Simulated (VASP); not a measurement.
Set up this calculation in VASP 6.6.1, as the native input.

* Task: single point
* Functional: PBE
* Potentials or basis: VASP PAW PBE potentials, release 64 (Ca_sv, As)
* Cutoff: 400 eV
* k mesh: 18 × 18 × 1
* Occupations: gaussian, width 0.1 eV
* Spin: no spin polarisation
* Dipole correction: yes
* Further INCAR settings: ALGO = Normal; EDIFF = 1e-06; NBANDS = 17; NELMDL = -8

The structure of CaAs2 lies in POSCAR:

```
CaAs2
1.0
    3.2564503143      0.0000000000      0.0000000000
   -1.6282251572      2.8201686984      0.0000000000
    0.0000000000      0.0000000000     33.3028886936
Ca As
1 2
Direct
    0.0000000000      0.0000000000      0.2702468270
    0.6666666667      0.3333333333      0.3420412431
    0.3333333333      0.6666666667      0.1984524110
```

The cell was generated, and may not be a known phase.

The input as run:

INCAR

```
SYSTEM = CaAs2
PREC = Accurate
ENCUT = 400
EDIFF = 1E-6
ISMEAR = 0
SIGMA = 0.1
LREAL = .FALSE.
LASPH = .TRUE.
NELM = 120
ALGO = Normal
ISIF = 2
LWAVE = .FALSE.
LCHARG = .FALSE.
LDIPOL = .TRUE.
IDIPOL = 3
DIPOL = 0.5 0.5 0.270
GGA = PE
NBANDS = 17
GGA_COMPAT = .FALSE.
NELMDL = -8
```

KPOINTS

```
Automatic mesh
0
G
  18 18 1
  0 0 0
```

Potentials or basis: VASP PAW PBE potentials, release 64 (Ca_sv, As).

Run with:

```console
$ cat potpaw_PBE.64/Ca_sv/POTCAR potpaw_PBE.64/As/POTCAR > POTCAR
$ mpirun -np 1 vasp_std > vasp.out
```

It gave:

```yaml
Largest_force: 0.019 eV/Å
Band_gap_on_the_k_mesh: zero (bands 10 and 11 overlap by 3.59 eV)
```

Wall time 4.2 min on 1 thread of Intel Xeon 8481C, with other jobs on the host, peak memory 0.41 GiB.
